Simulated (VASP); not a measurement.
# Si16C16Cl (a cell with a defect) in VASP: further runs, part 2 of 2

VASP 6.6.1. Earlier steps stand in the parts before.

## Step 3: Single point, PBE

File INCAR:

```
PREC     = Accurate       # precision mode
ENCUT    = 520            # plane-wave cutoff, eV
EDIFF    = 1E-6           # SCF threshold, eV
ISMEAR   = -1             # smearing method
SIGMA    = 0.01           # smearing width, eV
LREAL    = Auto         
LASPH    = T              # aspherical terms in the spheres
NELM     = 120            # most SCF steps
ALGO     = Normal         # electronic algorithm
ISIF     = 2              # what is computed and relaxed
LWAVE    = F              # write WAVECAR
LCHARG   = F              # write CHGCAR
GGA      = PE             # functional
NBANDS   = 90             # bands
NELECT   = 136.0        
GGA_COMPAT= F
```

File KPOINTS:

```
Automatic mesh
0
Gamma
  1 1 1
  0.25 0.25 0.25
```

File POSCAR:

```
Si16C16Cl
1.0
    6.1879230300      0.0000000600      0.0000000000
   -3.0939615600      5.3588985100      0.0000000000
    0.0000000000      0.0000000000     10.1287833600
Si C Cl
16 16 1
Direct
    0.3400076395      0.1597699561      0.9460531102
    0.1654022305      0.3343116103      0.4378200068
   -0.0004504966     -0.0051340774      0.6847283384
   -0.0034219803     -0.0035232986      0.1915970488
    0.3408093753      0.6769670993      0.9435473798
    0.1647116945      0.8335718584      0.4350620251
   -0.0034054000      0.5014004268      0.6836713506
   -0.0041979036      0.5015730369      0.1910467359
    0.8223376848      0.1583676103      0.9429147273
    0.6651772316      0.3356837150      0.4352725143
    0.5007089309     -0.0011776730      0.6667005069
    0.4982201628     -0.0001519025      0.1934582793
    0.8339540982      0.6648494916      0.9452879640
    0.6663932348      0.8338933741      0.4351610498
    0.5037051604      0.5005177771      0.6847662501
    0.5018170614      0.5024045454      0.1913615813
    0.3477726452      0.1519360700      0.7376679641
    0.1636991714      0.3344566028      0.2522993048
   -0.0009271904     -0.0020153395      0.4986207939
   -0.0080665405     -0.0171602428      0.0128868390
    0.3464078696      0.6896906094      0.7360487173
    0.1639394485      0.8336295195      0.2527768547
   -0.0016829318      0.5012496495      0.4978295834
   -0.0080922653      0.5050795411      0.0112791434
    0.8093737788      0.1517655074      0.7364558738
    0.6630746773      0.3345487803      0.2526790147
    0.5004232690      0.0007374594      0.4868227333
    0.5003320928     -0.0011772998      0.0102721123
    0.8339867755      0.6650900261      0.7524517732
    0.6649349893      0.8350477158      0.2527542459
    0.5014381910      0.5018510735      0.4988103527
    0.5172460536      0.5081979000      0.0130511232
    0.1711329560      0.3302376387      0.8564713739
```

Potentials or basis: VASP PAW PBE potentials, release 64 (Si, C, Cl).

Command:

```console
cat potpaw_PBE.64/Si/POTCAR potpaw_PBE.64/C/POTCAR potpaw_PBE.64/Cl/POTCAR > POTCAR
mpirun -np 1 vasp_std > vasp.out
```

OUTCAR:

```text
PREC = Accurate
   ENCUT = 520
   EDIFF = 1E-6
   ISMEAR = -1
   LREAL = Auto
   LASPH = T
   NELM = 120
   ISIF = 2
   GGA = PE
   NELECT = 136.0

 ion  position               nearest neighbor table
   1  0.340  0.160  0.946-  28 1.84  20 1.98  32 1.99  33 2.03  17 2.11   9 2.99   5 2.99  12 3.03
                            16 3.09  13 3.09   4 3.09  13 3.10
   2  0.165  0.334  0.438-  18 1.88  23 1.89  31 1.90  19 1.90   7 3.07  16 3.08   4 3.08   8 3.08
                            10 3.09  15 3.09   6 3.09  14 3.09   3 3.09  14 3.10   6 3.10  10 3.10
   3  1.000  0.995  0.685-  19 1.89  29 1.90  25 1.94  17 1.94  33 2.50   7 3.04  15 3.06   6 3.07
                             2 3.09  11 3.09  14 3.09  11 3.10  15 3.12   7 3.14
   4  0.997  0.996  0.192-  20 1.81  22 1.87  30 1.88  18 1.91  14 3.04   6 3.04  16 3.06   8 3.06
                            13 3.06   2 3.08  12 3.09  12 3.09   1 3.09   9 3.10   8 3.13  16 3.13
   5  0.341  0.677  0.944-  28 1.85  32 1.98  24 1.99  33 2.06  21 2.10   9 2.98   1 2.99  12 3.07
                            16 3.09  13 3.09  13 3.10   8 3.11
   6  0.165  0.834  0.435-  22 1.85  27 1.87  19 1.88  23 1.89  11 2.96  12 3.03   4 3.04   8 3.05
                             3 3.07   7 3.08  14 3.08  10 3.09   2 3.09   2 3.10  10 3.10  14 3.10
   7  0.997  0.501  0.684-  29 1.88  23 1.88  25 1.95  21 1.95  33 2.55   3 3.04  15 3.05   2 3.07
                            10 3.08   6 3.08  11 3.09  11 3.10  15 3.14   3 3.14
   8  0.996  0.502  0.191-  24 1.82  22 1.89  26 1.89  18 1.90  13 3.04  10 3.04   6 3.05  16 3.06
                             4 3.06   2 3.08  12 3.09  12 3.10   9 3.11   5 3.11   4 3.13  16 3.13
   9  0.822  0.158  0.943-  28 1.86  20 1.98  24 1.98  33 2.06  25 2.09   5 2.98   1 2.99  12 3.08
                            13 3.09   4 3.10  13 3.10   8 3.11
  10  0.665  0.336  0.435-  26 1.85  27 1.87  31 1.88  23 1.89  11 2.96  16 3.04  12 3.04   8 3.04
                            15 3.07  14 3.08   7 3.08   6 3.09   2 3.09   2 3.10   6 3.10  14 3.11
  11  0.501  0.999  0.667-  17 1.79  25 1.80  21 1.80  27 1.82  14 2.94   6 2.96  10 2.96   7 3.09
                             3 3.09  15 3.10  15 3.10   7 3.10   3 3.10
  12  0.498  1.000  0.193-  28 1.86  30 1.88  22 1.89  26 1.89   6 3.03   1 3.03  14 3.03  10 3.04
                             5 3.07   9 3.08  16 3.09   8 3.09   4 3.09   4 3.09   8 3.10  16 3.10
  13  0.834  0.665  0.945-  24 1.83  32 1.83  20 1.84  29 1.95   8 3.04  16 3.06   4 3.06   5 3.09
                             9 3.09   1 3.09   1 3.10   9 3.10   5 3.10
  14  0.666  0.834  0.435-  30 1.85  27 1.86  31 1.89  19 1.90  11 2.94  12 3.03   4 3.04  16 3.04
[... 239 lines left out ...]
   NGX = 23   NGY = 23   NGZ = 37

 number of electron     136.0000000 magnetization

 Free energy of the ion-electron system (eV)
  ---------------------------------------------------
  ext. energy  EPLUGINS =         0.00000000
  ---------------------------------------------------
  free energy    TOTEN  =      -226.98428572 eV

  energy without entropy =     -226.98428572  energy(sigma->0) =     -226.98428572

 E-fermi :   9.6403     XC(G=0): -11.5387

 val. band max:        9.3292937881   @ k =   0.2500   0.5000   0.2500
 cond. band min:      11.8658250041   @ k =   0.5000  -0.2500   0.2500
 fundamental gap:      2.5365312160
 Fermi energy:         9.6402760203

 k-point     1 :       0.2500    0.2500    0.2500
  band No.  band energies     occupation
      1     -10.1484      2.00000
      2      -6.2092      2.00000
      3      -5.5435      2.00000
      4      -5.3362      2.00000
      5      -5.0625      2.00000
      6      -4.7417      2.00000
[... 487 lines left out ...]
     79      13.8424      0.00000
     80      13.9481      0.00000
 [bands above 80 left out]

------------------------ aborting loop because EDIFF is reached ----------------------------------------

  FORCE on cell =-STRESS in cart. coord.  units (eV):
  Direction    XX          YY          ZZ          XY          YZ          ZX
  --------------------------------------------------------------------------------------
  -------------------------------------------------------------------------------------
  Total       34.8527090     33.0752846     55.2146707     -1.9181716      0.0737901     -0.3900757
  in kB      166.2529661    157.7743693    263.3827628     -9.1499836      0.3519903     -1.8607230
  external PRESSURE =     195.8033661 kB  Pullay stress =       0.0000000 kB

 VOLUME and BASIS-vectors are now :
 -----------------------------------------------------------------------------
  energy-cutoff  :      520.00
  volume of cell :      335.88
      direct lattice vectors                 reciprocal lattice vectors
     6.187923030  0.000000060  0.000000000     0.161605112  0.093302757  0.000000000
    -3.093961560  5.358898510  0.000000000    -0.000000002  0.186605511  0.000000000
     0.000000000  0.000000000 10.128783360     0.000000000  0.000000000  0.098728541

 POSITION                                       TOTAL-FORCE (eV/Angst)
 -----------------------------------------------------------------------------------
      1.60962      0.85619      9.58237         0.019670     -0.037643     -0.098020
     -0.01085      1.79154      4.43458         0.107076     -0.088723     -0.008304
      3.10706      5.33139      6.93547         0.004622     -0.101975     -0.070054
      3.08369      5.34002      1.94064        -0.098670      0.053574     -0.012586
      0.01439      3.62780      9.55699        -0.189576     -0.065116      0.002814
     -1.55982      4.46703      4.40665         0.107177     -0.025941      0.027781
[... 25 lines left out ...]
      1.62833      2.72338      0.13219        -0.022428     -0.018897     -0.075523
      0.03721      1.76971      8.67501        -0.472346      0.185658      0.100350
 -----------------------------------------------------------------------------------
    total drift:                                0.044780     -0.016804      0.008917

  FREE ENERGIE OF THE ION-ELECTRON SYSTEM (eV)
  ---------------------------------------------------
  free  energy   TOTEN  =      -226.9842857207 eV

  energy  without entropy=     -226.9842857207  energy(sigma->0) =     -226.98428572
```

It took 12 min on 1 thread of Intel Xeon 8481C, shared host; peak memory 0.47 GiB.

What came out:

```
Free energy   : -226.9843 eV
Largest force : 0.517 eV/Å
```

Forces on the atoms (eV/Å):
```
Si   0.020 -0.038 -0.098
Si   0.107 -0.089 -0.008
Si   0.005 -0.102 -0.070
Si  -0.099  0.054 -0.013
Si  -0.190 -0.065  0.003
Si   0.107 -0.026  0.028
Si   0.182 -0.066  0.076
Si  -0.099  0.028 -0.092
Si  -0.003  0.136  0.049
Si   0.149 -0.064 -0.063
Si   0.065 -0.079 -0.011
Si  -0.078  0.095 -0.007
Si  -0.010  0.092  0.000
Si   0.139 -0.052  0.019
Si   0.155  0.023 -0.060
Si  -0.109  0.116  0.072
C    0.031 -0.013 -0.176
C    0.189 -0.076 -0.001
C   -0.104  0.075 -0.013
C    0.005 -0.074 -0.066
C   -0.133  0.040  0.095
C    0.137 -0.057 -0.057
C   -0.123  0.031  0.090
C    0.070  0.039  0.112
C   -0.016  0.136  0.091
C    0.253 -0.097  0.018
C   -0.174  0.026  0.023
C    0.110 -0.045  0.018
C   -0.156  0.061 -0.002
C    0.135 -0.168  0.067
C   -0.072 -0.008 -0.048
C   -0.022 -0.019 -0.076
Cl  -0.472  0.186  0.100
```

Caveat: the k points lie up to 0.59 Å⁻¹ apart; the cell carries a net charge on a neutralising background, which shifts energy and pressure; the cell is charged against a uniform background, so pressure and absolute levels hang on convention.

## Step 4: Single point, PBE

File INCAR:

```
ALGO = Normal
EDIFF = 1E-6
ENCUT = 520
GGA = PE
GGA_COMPAT = False
ISIF = 2
ISMEAR = -1
LASPH = True
LCHARG = False
LREAL = Auto
LWAVE = False
NBANDS = 90
NELECT = 136.0
NELM = 120
PREC = Accurate
SIGMA = 0.01
```

KPOINTS is that of step 3.

File POSCAR:

```
Si16C16Cl
1.0
    6.1879230300      0.0000000600      0.0000000000
   -3.0939615600      5.3588985100      0.0000000000
    0.0000000000      0.0000000000     10.1287833600
Si C Cl
16 16 1
Direct
    0.3356212734      0.1663727107      0.9449968430
    0.1680158728      0.3354419268      0.4348920192
    0.0055413871      0.0021135647      0.6845158408
    0.0035066392      0.0039225024      0.1910257278
    0.3238392797      0.6598722701      0.9426608528
    0.1667851569      0.8372531381      0.4349990061
    0.0023539632      0.5003135164      0.6663651610
   -0.0001240309      0.5013779945      0.1932243758
    0.8424669099      0.1785358814      0.9432413508
    0.6662781920      0.3351254083      0.4347729179
    0.4983523108      0.0028917903      0.6833929818
    0.4974838731      0.0031176223      0.1907940979
    0.8416403250      0.6613166567      0.9456961266
    0.6670547028      0.8358588961      0.4375189301
    0.5012827793      0.4964319919      0.6844985137
    0.4982390993      0.4979897170      0.1912809633
    0.3357826044      0.1666389066      0.7521743652
    0.1665976506      0.3365614275      0.2524875387
    0.0030290549      0.0034019902      0.4985668822
    0.0188614405      0.0097223374      0.0127218726
    0.3109266791      0.6531527257      0.7361667580
    0.1647686054      0.8361187209      0.2524087151
    0.0019836252      0.5022786906      0.4865346253
    0.0018611363      0.5003427052      0.0100335977
    0.8482046385      0.1912428996      0.7358506282
    0.6655833557      0.3351597934      0.2525034427
    0.4999683194      0.0028169302      0.4975706100
    0.4935178915      0.0066944802      0.0110730045
    0.8495483777      0.6535318114      0.7374665398
    0.6653903589      0.8359842220      0.2520081605
    0.5007017597      0.4995706253      0.4983681542
    0.4934448855      0.4843016964      0.0126014429
   -0.3275580814     -0.1683480342      0.8562431537
```

Potentials or basis: VASP PAW PBE potentials, release 64 (Si, C, Cl).

Command:

```console
cat potpaw_PBE.64/Si/POTCAR potpaw_PBE.64/C/POTCAR potpaw_PBE.64/Cl/POTCAR > POTCAR
mpirun -np 1 vasp_std > vasp.out
```

OUTCAR:

```text
EDIFF = 1E-6
   ENCUT = 520
   GGA = PE
   ISIF = 2
   ISMEAR = -1
   LASPH = True
   LREAL = Auto
   NELECT = 136.0
   NELM = 120
   PREC = Accurate

 ion  position               nearest neighbor table
   1  0.336  0.166  0.945-  28 1.83  20 1.83  32 1.84  17 1.95  12 3.04   4 3.06  16 3.06   9 3.09
                             5 3.09  13 3.09  13 3.10   5 3.10   9 3.10
   2  0.168  0.335  0.435-  18 1.85  23 1.86  19 1.89  31 1.90   7 2.94   8 3.03  16 3.04   4 3.04
                             6 3.08  10 3.08  14 3.09  15 3.10  14 3.10   3 3.10  10 3.10   6 3.11
   3  0.006  0.002  0.685-  19 1.88  17 1.90  25 1.93  29 1.95  33 2.49  11 3.05  15 3.06   6 3.07
                            14 3.09   2 3.10   7 3.10   7 3.10  15 3.12  11 3.14
[... 786 lines left out ...]
  external PRESSURE =     195.8082460 kB  Pullay stress =       0.0000000 kB

 VOLUME and BASIS-vectors are now :
 -----------------------------------------------------------------------------
  energy-cutoff  :      520.00
  volume of cell :      335.88
      direct lattice vectors                 reciprocal lattice vectors
     6.187923030  0.000000060  0.000000000     0.161605112  0.093302757  0.000000000
    -3.093961560  5.358898510  0.000000000    -0.000000002  0.186605511  0.000000000
     0.000000000  0.000000000 10.128783360     0.000000000  0.000000000  0.098728541

 POSITION                                       TOTAL-FORCE (eV/Angst)
 -----------------------------------------------------------------------------------
      1.56205      0.89157      9.57167        -0.013585      0.093224      0.001671
      0.00182      1.79760      4.40493         0.139343     -0.049582      0.016291
      0.02775      0.01133      6.93331         0.147926      0.020771     -0.057912
      0.00956      0.02102      1.93486        -0.111827      0.120039      0.076035
     -0.03773      3.53619      9.54801        -0.003229      0.135474      0.054228
     -1.55838      4.48675      4.40601         0.153870     -0.062074     -0.061099
[... 25 lines left out ...]
      1.55499      2.59532      0.12764         0.011390     -0.067255     -0.071289
      1.58792      4.45674      8.67270        -0.456566      0.193726      0.095209
 -----------------------------------------------------------------------------------
    total drift:                                0.002021     -0.050825      0.022015

  FREE ENERGIE OF THE ION-ELECTRON SYSTEM (eV)
  ---------------------------------------------------
  free  energy   TOTEN  =      -226.9847926585 eV

  energy  without entropy=     -226.9847926585  energy(sigma->0) =     -226.98479266
```

Wall time 8.2 min (1 thread of Intel Xeon (Emerald Rapids), shared host); peak memory 0.47 GiB.

What came out:

| Property | Result |
| --- | --- |
| Free energy | -226.9848 eV |
| Largest force | 0.505 eV/Å |

Forces on the atoms (eV/Å):
```
Si  -0.014  0.093  0.002
Si   0.139 -0.050  0.016
Si   0.148  0.021 -0.058
Si  -0.112  0.120  0.076
Si  -0.003  0.135  0.054
Si   0.154 -0.062 -0.061
Si   0.062 -0.078  0.004
Si  -0.077  0.096 -0.012
Si  -0.187 -0.066  0.009
Si   0.109 -0.026  0.029
Si   0.180 -0.066  0.079
Si  -0.097  0.029 -0.091
Si   0.018 -0.037 -0.090
Si   0.104 -0.086 -0.004
Si   0.004 -0.101 -0.075
Si  -0.100  0.057 -0.007
C   -0.156  0.060 -0.001
C    0.136 -0.172  0.062
C   -0.065 -0.001 -0.046
C   -0.029 -0.021 -0.076
C   -0.017  0.147  0.090
C    0.247 -0.106  0.020
C   -0.174  0.019  0.019
C    0.115 -0.045  0.012
C   -0.137  0.034  0.086
C    0.135 -0.055 -0.056
C   -0.122  0.024  0.083
C    0.079  0.035  0.101
C    0.026 -0.012 -0.178
C    0.188 -0.078 -0.004
C   -0.109  0.067 -0.007
C    0.011 -0.067 -0.071
Cl  -0.457  0.194  0.095
```

Levels at points of the mesh, in eV from the Fermi level:
```
           k point  band 64  band 65  band 66  band 67  band 68  band 69  band 70  band 71  band 72  band 73
(0.25, 0.25, 0.25)    -2.14    -1.79    -0.89    -0.61    -0.28     2.30     2.48     2.58     2.81     2.95
```

Caveat: the k points lie up to 0.59 Å⁻¹ apart; the cell carries a net charge on a neutralising background, which shifts energy and pressure; the cell is charged against a uniform background, so pressure and absolute levels hang on convention.
